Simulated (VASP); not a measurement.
# AcAs (Fm-3m) in VASP: a series of runs

The runs below take AcAs through single point, with PBE, r2SCAN.

Program: VASP 6.6.1. These are calculated values, not measurements. Logs are shortened: lines on timing, memory, paths and dates and some standing lists are left out, and cuts for length are marked.

## 1. The cell of the first run

Symmetry: Fm-3m, No. 225, cubic system. Conventional cell: a = 6.600 Å, b = 6.600 Å, c = 6.600 Å, α = 90.00°, β = 90.00°, γ = 90.00°. Ac (site symmetry m-3m) has 6 As at 3.30 Å within 4.3 Å. Within 4.3 Å of As (site symmetry m-3m) lie 6 Ac at 3.30 Å.

## 2. Single point, PBE

File INCAR:

```
PREC     = Accurate       # precision mode
ENCUT    = 520            # plane-wave cutoff, eV
EDIFF    = 1E-6           # SCF threshold, eV
ISMEAR   = 0              # smearing method
SIGMA    = 0.05           # smearing width, eV
LREAL    = F              # projectors in reciprocal space
LASPH    = T              # aspherical terms in the spheres
NELM     = 100            # most SCF steps
ALGO     = Normal         # electronic algorithm
ISIF     = 2              # what is computed and relaxed
LWAVE    = F              # write WAVECAR
LCHARG   = F              # write CHGCAR
GGA      = PE             # functional
NBANDS   = 15             # bands
```

File KPOINTS:

```
regular mesh
0
Gamma
  10 10 10
```

File POSCAR:

```
AcAs
1.0
    0.0000000000      3.3002212126      3.3002212126
    3.3002212126      0.0000000000      3.3002212126
    3.3002212126      3.3002212126      0.0000000000
Ac As
1 1
Direct
    0.5000000000      0.5000000000      0.5000000000
    0.0000000000      0.0000000000      0.0000000000
```

Potentials or basis: VASP PAW PBE potentials, release 64 (Ac, As).

The run is started by

```bash
$ cat potpaw_PBE.64/Ac/POTCAR potpaw_PBE.64/As/POTCAR > POTCAR
$ mpirun -np 1 vasp_std > vasp.out
```

OUTCAR:

```text
PREC = Accurate
   ENCUT = 520
   EDIFF = 1E-6
   ISMEAR = 0
   LREAL = F
   LASPH = T
   NELM = 100
   ISIF = 2
   GGA = PE

 ion  position               nearest neighbor table
   1  0.500  0.500  0.500-   2 3.30   2 3.30   2 3.30   2 3.30   2 3.30   2 3.30
   2  0.000  0.000  0.000-   1 3.30   1 3.30   1 3.30   1 3.30   1 3.30   1 3.30

  LATTYP: Found a face centered cubic cell.
 ALAT       =     6.6004424252

  Lattice vectors:

 A1 = (   0.0000000000,   3.3002212126,   3.3002212126)
 A2 = (   3.3002212126,   0.0000000000,   3.3002212126)
 A3 = (   3.3002212126,   3.3002212126,   0.0000000000)

Analysis of symmetry for initial positions (statically):
=====================================================================
 Subroutine PRICEL returns:
 Original cell was already a primitive cell.

 Routine SETGRP: Setting up the symmetry group for a
 face centered cubic supercell.

 Subroutine GETGRP returns: Found 48 space group operations
 (whereof 48 operations were pure point group operations)
 out of a pool of 48 trial point group operations.

The static configuration has the point symmetry O_h .

Analysis of symmetry for dynamics (positions and initial velocities):
=====================================================================
 Subroutine PRICEL returns:
 Original cell was already a primitive cell.

 Routine SETGRP: Setting up the symmetry group for a
 face centered cubic supercell.

 Subroutine GETGRP returns: Found 48 space group operations
 (whereof 48 operations were pure point group operations)
 out of a pool of 48 trial point group operations.

The dynamic configuration has the point symmetry O_h .

 Subroutine INISYM returns: Found 48 space group operations
 (whereof 48 operations are pure point group operations),
 and found     1 'primitive' translations

----------------------------------------------------------------------------------------

                                     Primitive cell

  volume of cell :      71.8885

  direct lattice vectors                    reciprocal lattice vectors
     0.000000000  3.300221213  3.300221213    -0.151504996  0.151504996  0.151504996
     3.300221213  0.000000000  3.300221213     0.151504996 -0.151504996  0.151504996
     3.300221213  3.300221213  0.000000000     0.151504996  0.151504996 -0.151504996

  length of vectors
     4.667217598  4.667217598  4.667217598     0.262414350  0.262414350  0.262414350

  position of ions in fractional coordinates (direct lattice)
     0.500000000  0.500000000  0.500000000
     0.000000000  0.000000000  0.000000000

  ion indices of the primitive-cell ions
   primitive index   ion index
                 1           1
                 2           2

----------------------------------------------------------------------------------------

 KPOINTS: regular mesh

Automatic generation of k-mesh.
 Grid dimensions read from file:
 generate k-points for:   10   10   10

 Generating k-lattice:

  Cartesian coordinates                     Fractional coordinates (reciprocal lattice)
    -0.015150500  0.015150500  0.015150500     0.100000000  0.000000000  0.000000000
     0.015150500 -0.015150500  0.015150500     0.000000000  0.100000000  0.000000000
     0.015150500  0.015150500 -0.015150500     0.000000000  0.000000000  0.100000000

  Length of vectors
     0.026241435  0.026241435  0.026241435

  Shift w.r.t. Gamma in fractional coordinates (k-lattice)
     0.000000000  0.000000000  0.000000000

 Subroutine IBZKPT returns following result:
 ===========================================

 Found     47 irreducible k-points:

 Following reciprocal coordinates:
            Coordinates               Weight
  0.000000  0.000000  0.000000      1.000000
  0.100000  0.000000  0.000000      8.000000
  0.200000  0.000000  0.000000      8.000000
  0.300000  0.000000  0.000000      8.000000
  0.400000  0.000000  0.000000      8.000000
  0.500000  0.000000  0.000000      4.000000
[... 16 lines left out ...]
  0.300000  0.300000  0.000000      6.000000
  0.400000  0.300000  0.000000     24.000000
 [... further k-points ...]
   k-points           NKPTS =     47   k-points in BZ     NKDIM =     47   number of bands    NBANDS=     15
   number of dos      NEDOS =    301   number of ions     NIONS =      2
   total plane-waves  NPLWV =  46656
   dimension x,y,z NGX =    36 NGY =   36 NGZ =   36
   dimension x,y,z NGXF=    72 NGYF=   72 NGZF=   72
   ions per type =               1   1
   NGX,Y,Z   is equivalent  to a cutoff of  12.82, 12.82, 12.82 a.u.
   NGXF,Y,Z  is equivalent  to a cutoff of  25.65, 25.65, 25.65 a.u.
 SYSTEM =  unknown system
   PREC   = accura    normal or accurate (medium, high low for compatibility)
   ISTART =      0    job   : 0-new  1-cont  2-samecut
   ICHARG =      2    charge: 1-file 2-atom 10-const
   ISPIN  =      1    spin polarized calculation?
   LNONCOLLINEAR =      F non collinear calculations
   LSORBIT =      F    spin-orbit coupling
   LASPH  =      T    aspherical Exc in radial PAW
   ENCUT  =  520.0 eV  38.22 Ry    6.18 a.u.   8.68  8.68  8.68*2*pi/ulx,y,z
   NELM   =    100;   NELMIN=  2; NELMDL= -5     # of ELM steps
   EDIFF  = 0.1E-05   stopping-criterion for ELM
   LREAL  =      F    real-space projection
   EDIFFG = 0.1E-04   stopping-criterion for IOM
   NSW    =      0    number of steps for IOM
   IBRION =     -1    ionic relax: 0-MD 1-quasi-New 2-CG
   NFREE  =      0    steps in history (QN), initial steepest desc. (CG)
   ISIF   =      2    stress and relaxation
   ISYM   =      2    0-nonsym 1-usesym 2-fastsym
   POTIM  = 0.5000    time-step for ionic-motion
   TEBEG  =    0.0;   TEEND  =   0.0 temperature during run
   PSTRESS=    0.0 pullay stress
   NELECT =      16.0000    total number of electrons
   NUPDOWN=      -1.0000    fix difference up-down
   EMIN   =  10.00;   EMAX   =-10.00  energy-range for DOS
[... 5 lines left out ...]
     AMIX     =   0.40;   BMIX     =  1.00
     AMIX_MAG =   1.60;   BMIX_MAG =  1.00
  volume/ion in A,a.u.               =      35.94       242.56
  Fermi-wavevector in a.u.,A,eV,Ry     =   0.992114  1.874824 13.392093  0.984291
  Thomas-Fermi vector in A             =   2.123904
   LORBIT       =      0    0 simple, 1 ext, 2 COOP (PROOUT), +10 PAW based schemes
   GGA     = PE    functional components
   LHFCALC =     F    Hartree Fock is set to
   AEXX    =    0.0000 exact exchange contribution
   IVDW    =     0    specifies the selected vdW correction
   LEPSILON=     F    determine dielectric tensor
   LRPA    =     F    only Hartree local field effects (RPA)
 non-spin polarized calculation
 Gauss-broadening in eV      SIGMA  =   0.05
  energy-cutoff  :      520.00
  volume of cell :       71.89
 maximum number of plane-waves:      1964
   NGX = 17   NGY = 17   NGZ = 17

 number of electron      15.9999999 magnetization

 Free energy of the ion-electron system (eV)
  ---------------------------------------------------
  ext. energy  EPLUGINS =         0.00000000
  ---------------------------------------------------
  free energy    TOTEN  =       -11.63047755 eV

  energy without entropy =      -11.63044832  energy(sigma->0) =      -11.63046293

 E-fermi :   4.3552     XC(G=0):  -9.1131

 val. band max:        4.2889786709   @ k =   0.0000   0.0000   0.0000
 cond. band min:       4.4215142904   @ k =   0.5000   0.5000   0.0000
 fundamental gap:      0.1325356195
 Fermi energy:         4.3552460422

 k-point     1 :       0.0000    0.0000    0.0000
  band No.  band energies     occupation
      1     -30.6888      2.00000
      2     -10.2649      2.00000
      3     -10.2649      2.00000
      4     -10.2649      2.00000
      5      -5.3452      2.00000
      6       4.2890      1.93911
      7       4.2890      1.93911
      8       4.2890      1.93911
      9       6.0867      0.00000
     10       6.0964      0.00000
     11       6.0964      0.00000
     12       6.0964      0.00000
     13       7.0225      0.00000
     14       7.0225      0.00000
     15       8.3842      0.00000

 k-point     2 :       0.1000    0.0000    0.0000
  band No.  band energies     occupation
      1     -30.6877      2.00000
      2     -10.3164      2.00000
      3     -10.2678      2.00000
      4     -10.2678      2.00000
      5      -5.2454      2.00000
      6       3.6916      2.00000
      7       4.0472      2.00000
      8       4.0472      2.00000
      9       6.0692      0.00000
     10       6.2409      0.00000
     11       6.2409      0.00000
     12       6.7820      0.00000
     13       7.3775      0.00000
     14       7.3775      0.00000
     15       8.6453      0.00000

 k-point     3 :       0.2000    0.0000    0.0000
  band No.  band energies     occupation
      1     -30.6848      2.00000
      2     -10.4444      2.00000
      3     -10.2755      2.00000
      4     -10.2755      2.00000
      5      -4.9847      2.00000
      6       2.7631      2.00000
      7       3.5851      2.00000
      8       3.5851      2.00000
      9       6.1164      0.00000
     10       6.6183      0.00000
     11       6.6183      0.00000
     12       8.0076      0.00000
     13       8.1955      0.00000
     14       8.1955      0.00000
     15       9.2122      0.00000

 k-point     4 :       0.3000    0.0000    0.0000
  band No.  band energies     occupation
      1     -30.6812      2.00000
      2     -10.5908      2.00000
      3     -10.2849      2.00000
      4     -10.2849      2.00000
      5      -4.6595      2.00000
      6       1.9634      2.00000
      7       3.1710      2.00000
      8       3.1710      2.00000
      9       6.3901      0.00000
     10       7.1892      0.00000
     11       7.1892      0.00000
     12       9.0936      0.00000
     13       9.0936      0.00000
     14       9.2531      0.00000
     15       9.7041      0.00000
[... 307 lines left out ...]
 k-point    22 :      -0.2000    0.2000    0.0000
  band No.  band energies     occupation
      1     -30.6800      2.00000
      2     -10.5632      2.00000
      3     -10.3640      2.00000
      4     -10.2789      2.00000
      5      -4.6585      2.00000
      6       1.9539      2.00000
      7       3.0217      2.00000
      8       3.5069      2.00000
      9       6.6762      0.00000
     10       6.8625      0.00000
     11       7.3877      0.00000
     12       8.1504      0.00000
     13       9.1065      0.00000
     14       9.6546      0.00000
     15       9.7928      0.00000

 k-point    23 :       0.3000    0.3000    0.0000
  band No.  band energies     occupation
      1     -30.6787      2.00000
      2     -10.5219      2.00000
      3     -10.3507      2.00000
      4     -10.3507      2.00000
      5      -4.8614      2.00000
      6       2.3168      2.00000
      7       3.9438      2.00000
      8       3.9438      2.00000
      9       4.8257      0.00000
     10       7.3390      0.00000
     11       7.6340      0.00000
     12       8.3947      0.00000
     13       8.3947      0.00000
     14       9.8009      0.00000
     15       9.9295      0.00000

 k-point    24 :       0.4000    0.3000    0.0000
  band No.  band energies     occupation
      1     -30.6764      2.00000
      2     -10.5651      2.00000
      3     -10.3762      2.00000
      4     -10.3637      2.00000
      5      -4.8301      2.00000
      6       2.4694      2.00000
      7       3.6260      2.00000
      8       3.8134      2.00000
      9       4.9552      0.00000
     10       7.8852      0.00000
     11       8.0557      0.00000
     12       8.8576      0.00000
     13       8.8708      0.00000
     14       9.6197      0.00000
     15       9.6272      0.00000

 [... further k-points ...]
[... 5 lines left out ...]
  --------------------------------------------------------------------------------------
  -------------------------------------------------------------------------------------
  Total       -1.7326350     -1.7326350     -1.7326350     -0.0000000     -0.0000000      0.0000000
  in kB      -38.6152198    -38.6152198    -38.6152198     -0.0000000     -0.0000000      0.0000000
  external PRESSURE =     -38.6152198 kB  Pullay stress =       0.0000000 kB

 VOLUME and BASIS-vectors are now :
 -----------------------------------------------------------------------------
  energy-cutoff  :      520.00
  volume of cell :       71.89
      direct lattice vectors                 reciprocal lattice vectors
     0.000000000  3.300221213  3.300221213    -0.151504996  0.151504996  0.151504996
     3.300221213  0.000000000  3.300221213     0.151504996 -0.151504996  0.151504996
     3.300221213  3.300221213  0.000000000     0.151504996  0.151504996 -0.151504996

 POSITION                                       TOTAL-FORCE (eV/Angst)
 -----------------------------------------------------------------------------------
      3.30022      3.30022      3.30022         0.000000      0.000000      0.000000
      0.00000      0.00000      0.00000        -0.000000     -0.000000     -0.000000
 -----------------------------------------------------------------------------------
    total drift:                                0.000000      0.000000      0.000000

  FREE ENERGIE OF THE ION-ELECTRON SYSTEM (eV)
  ---------------------------------------------------
  free  energy   TOTEN  =       -11.6304775450 eV

  energy  without entropy=      -11.6304483234  energy(sigma->0) =      -11.63046293
```

It took 29 s on 1 thread of Intel Xeon 6975P-C (Granite Rapids), shared host; peak memory 0.25 GiB.

Results:

- Free energy: -11.6305 eV
- Pressure: -3.9 GPa
- Band gap on the k mesh: 0.13 eV (least direct gap 0.41 eV)

Caveat: the cell stands under tension; spin-orbit coupling is left out, which moves the levels of the heavy elements.

[end of part 1 of 2]
